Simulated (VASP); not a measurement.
Runs of VASP 6.6.1 on BP. Symmetry: F-43m, No. 216, cubic system. The conventional cell has a = 4.537 Å, b = 4.537 Å, c = 4.537 Å, α = 90.00°, β = 90.00°, γ = 90.00°. B (site symmetry -43m) has 4 P at 1.96 Å within 2.6 Å. P (site symmetry -43m) has 4 B at 1.96 Å within 2.6 Å. 

```csv
level,k mesh,cutoff (eV),grid for exact exchange (PRECFOCK),share of exact exchange,screening parameter,gap on the mesh (eV),pressure (GPa)
PBE-based screened hybrid with 15 % exact exchange,4 × 4 × 4,420,Normal,0.15,0.1 1/Å,1.99,0.1
PBE-based screened hybrid with 40 % exact exchange,4 × 4 × 4,420,Normal,0.4,0.2078 1/Å,(c),(b)
PBE0,4 × 4 × 4,420,Normal,0.25,-,2.88,-1.1
PBE,3 × 3 × 3,500,-,-,-,(a),4.7
```

Alike in all rows: task single point; potentials or basis VASP PAW PBE potentials, release 64 (B, P); no spin polarisation; cell as given; smearing gaussian 0.01 eV.

Task: Estimate the missing entries.

Result: (a) 1.33; (b) -2.7; (c) 2.59.

Caveats: all runs use coarse meshes; the PAW data sets were made with another functional, which shifts forces and pressure a little (at least some runs); an odd mesh through Γ misses points on the zone boundary, where band edges can lie (at least some runs).

Timing: 4 timed runs behind this (inputs of 2 atoms) took 2.5 to 72 s of wall time each, on one MPI rank of AMD EPYC 7R43 (Zen 3). Among them: PBE single point, 2.5 s; PBE0 single point, 57 s. Launch command: `mpirun -np 1 vasp_std > vasp.out`. Each time covers all that its run computed. The hosts were shared with other jobs, which can slow a run.
